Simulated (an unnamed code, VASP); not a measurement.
## One calculation of CdS, two programs

File INCAR:

```
ALGO = Normal
EDIFF = 1E-7
EDIFFG = -0.002
ENCUT = 600
GGA = CA
IBRION = 2
ISIF = 3
ISMEAR = 0
LASPH = True
LCHARG = False
LREAL = False
LWAVE = False
NELM = 80
NSW = 100
PREC = Accurate
SIGMA = 0.02
```

File KPOINTS:

```
k-points
0
Gamma
  6 6 4
```

POSCAR

```
CdS
1.0
    4.1688381000      0.0000000000      0.0000000000
   -2.0844190500      3.6103197000      0.0000000000
    0.0000000000      0.0000000000      6.7796174100
Cd S
2 2
Direct
    0.6666666700      0.3333333300      0.5002243700
    0.3333333300      0.6666666700      0.0002243700
    0.6666666700      0.3333333300      0.8767756300
    0.3333333300      0.6666666700      0.3767756300
```

Input for the unnamed code:

```yaml
crystal:
  lattice:
    - [4.1688381, 0.0, 0.0]
    - [-2.08441905, 3.6103197, 0.0]
    - [0.0, 0.0, 6.77961741]
  atoms:
    - { symbol: Cd, position: [0.66666667, 0.33333333, 0.50022437] }
    - { symbol: Cd, position: [0.33333333, 0.66666667, 0.00022437] }
    - { symbol: S, position: [0.66666667, 0.33333333, 0.87677563] }
    - { symbol: S, position: [0.33333333, 0.66666667, 0.37677563] }
basis:
  ecutwfc: 600.0
kpoints:
  mp_grid: { grid: [6, 6, 4] }
hamiltonian:
  xc: lda
  pseudopotentials: { kind: paw, paw: { folder: soft_1 } }
scf:
  occupations: { method: gaussian, width: 0.02 }
output:
  forces: true
  stress: true
  eigenvalues: true
  write_density: true
  write_potential: true
  elf: true
  volumetric_format: npy
relax:
  adjacent_minimum: "off"
  f_tol: 0.002
  max_steps: 80
  cell: { stress_tol: 0.02 }
```

Alike in both runs: task relaxation of cell and atoms; functional LDA; k mesh 6 × 6 × 4; occupations gaussian, width 0.02 eV; no spin polarisation.

|  | VASP | unnamed code |
| --- | --- | --- |
| version | VASP 6.6.1 | unnamed code |
| potentials or method | VASP PAW LDA potentials, release 64 (Cd, S), cutoff 600 eV | scalar-relativistic, plane waves, PAW |
| valence electrons in the cell | 36 | 52 |

```tsv
	VASP	unnamed code	unnamed code less VASP
gap on the k mesh at the Fermi level, each at its own relaxed structure (eV)	1.04	1.03	-0.013
relaxed volume (Å³/atom)	24.03	23.86	-0.179
relaxed cell length with the largest relative difference (Å)	4.085	4.074	-0.0107
```

LDA's correlation is that of Perdew and Zunger in VASP and of Perdew and Wang (1992) in the unnamed code. VASP's potentials hold 36 valence electrons a cell and the unnamed code's 52, so a difference there can come from the potentials and not from the codes.

Cost of the runs:

- unnamed code: 16 s of wall time on 4 threads of an Intel Xeon Platinum 8259CL (Skylake/Cascade Lake), started by `dft run input.yaml --threads 4 --pin off --max-ram 10240MiB --backend cpu --events-out ev --progress --plain --runs-dir out`.

Each run was timed once on a host shared with other jobs, which can slow it. The unnamed code's time covers its whole relaxation, of 6 steps. The unnamed code was a development build. These times show the scale of the cost.
